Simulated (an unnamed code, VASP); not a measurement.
## KCl: VASP beside the unnamed code

```
CELL_PARAMETERS angstrom
3.63400 -0.05451 -0.05451
-0.05451 3.63400 -0.05451
-0.05451 -0.05451 3.63400
ATOMIC_POSITIONS crystal
K 0.00000 0.00000 0.00000
Cl 0.50000 0.50000 0.50000
```

Change from the starting cell: equal xy, yz and zx shear strains of -3 %, PAW files.

Alike in both runs: task electric field gradients; functional PBEsol; k mesh 7 × 7 × 7; occupations fermi-dirac, width 0.02 eV; no spin polarisation.

```csv
,VASP,unnamed code
version,VASP 6.6.1,unnamed code
potentials or method,"VASP PAW PBE potentials, release 64 (K_sv, Cl)","PAW with the unnamed code's default frozen-core files, scalar-relativistic"
plane-wave cutoff (eV),400,420
valence electrons in the cell,16,16
```

The unnamed code gave:

* gap on the k mesh at the Fermi level (eV): 5.40
* pressure (GPa): 2.4
* traceless stress, the component that is largest in VASP (GPa): 0.50
* size of Vzz on the site where it differs most (V/Å²): 3.0

Task: What did VASP give for the same quantities?

Result: gap on the k mesh at the Fermi level (eV): 5.39; pressure (GPa): 2.5; traceless stress, the component that is largest in VASP (GPa): 0.52; size of Vzz on the site where it differs most (V/Å²): 3.1.

VASP's potentials were made for PBE, not for PBEsol.

Time and hardware:

- unnamed code: 2.2 s of wall time on 1 thread of an Arm Neoverse V2, started by `dft run input.yaml --threads 1 --pin off --max-ram 3072MiB --backend cpu --events-out ev --progress --plain --runs-dir out`.

Each time is that of a single run on a host shared with other jobs, which can slow it. A run may also have computed things that aren't shown. The unnamed code was a development build.
